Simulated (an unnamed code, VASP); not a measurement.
One calculation of Nb3C, two programs

Contents of INCAR:

```
SYSTEM = Nb3C
ALGO = Normal
EDIFF = 1E-6
ENCUT = 520
GGA = PE
ISIF = 2
ISMEAR = 0
ISPIN = 2
LASPH = .TRUE.
LCHARG = .FALSE.
LMAXMIX = 4
LORBIT = 11
LREAL = .FALSE.
LWAVE = .FALSE.
MAGMOM = 1 1 1 1 1 1 0 0
NBANDS = 57
NELM = 150
PREC = Accurate
SIGMA = 0.1
```

File KPOINTS:

```
k-points
0
G
  6 6 4
  0 0 0
```

POSCAR

```
Nb3C
1.0
    5.3474818012      0.0000000000      0.0000000000
   -2.6737409006      4.6310550861      0.0000000000
    0.0000000000      0.0000000000      4.7556375826
Nb C
6 2
Direct
    0.3361052335      0.1680526167      0.7500000000
    0.8319473833      0.6638947665      0.7500000000
    0.1680526167      0.8319473833      0.2500000000
    0.6638947665      0.8319473833      0.2500000000
    0.1680526167      0.3361052335      0.2500000000
    0.8319473833      0.1680526167      0.7500000000
    0.6666666667      0.3333333333      0.2500000000
    0.3333333333      0.6666666667      0.7500000000
```

Input for the unnamed code:

```yaml
crystal:
  lattice:
    - [5.3474818012, 0.0, 0.0]
    - [-2.6737409006, 4.6310550861, 0.0]
    - [0.0, 0.0, 4.7556375826]
  atoms:
    - { symbol: Nb, position: [0.3361052335, 0.1680526167, 0.75], spin: 1.0 }
    - { symbol: Nb, position: [0.8319473833, 0.6638947665, 0.75], spin: 1.0 }
    - { symbol: Nb, position: [0.1680526167, 0.8319473833, 0.25], spin: 1.0 }
    - { symbol: Nb, position: [0.6638947665, 0.8319473833, 0.25], spin: 1.0 }
    - { symbol: Nb, position: [0.1680526167, 0.3361052335, 0.25], spin: 1.0 }
    - { symbol: Nb, position: [0.8319473833, 0.1680526167, 0.75], spin: 1.0 }
    - { symbol: C, position: [0.6666666667, 0.3333333333, 0.25] }
    - { symbol: C, position: [0.3333333333, 0.6666666667, 0.75] }
basis:
  ecutwfc: 420
kpoints:
  mp_grid: { grid: [6, 6, 4] }
hamiltonian:
  xc: pbe
scf:
  occupations: { method: gaussian, width: 0.1 }
  lower_state_search: "off"
output:
  forces: true
  stress: true
  eigenvalues: true
  populations: true
magnetization:
  spin_polarized: true
```

Change from the starting cell: species swapped into the Pm3Al type (P6_3/mmc, No. 194).

Alike in both runs: task single point; functional PBE; k mesh 6 × 6 × 4; occupations gaussian, width 0.1 eV; collinear spin.

```csv
,VASP,unnamed code
version,VASP 6.6.1,unnamed code
potentials or method,"VASP PAW PBE potentials, release 64 (Nb_sv, C)","scalar-relativistic, plane waves, PAW"
plane-wave cutoff (eV),520,420
valence electrons in the cell,86,86
```

```csv
,VASP,unnamed code,unnamed code less VASP
gap on the k mesh at the Fermi level (eV),none,none,-
pressure (GPa),-0.3,-0.1,+0.26
"traceless stress, the component that is largest in VASP (GPa)",-0.11,-0.07,+0.040
rms of the force components (eV/Å),0.007,0.003,-0.0044
net moment per atom (μB),0.00,0.00,0.000
```

Atom by atom the forces differ by 0.004 eV/Å (rms over components). A gap of «none» marks a metal or a gap that the smearing closes. The unnamed code's warnings: seeded moment not kept.

Run times:

- unnamed code: 33 s of wall time on 1 thread of an Arm Neoverse V1, started by `dft run input.yaml --threads 1 --pin off --max-ram 2560MiB --backend cpu --events-out ev --progress --plain --runs-dir out`.

Each run was timed once on a host shared with other jobs, which can slow it. A time includes anything else that the run computed. The unnamed code was a development build. These times show the scale of the cost.
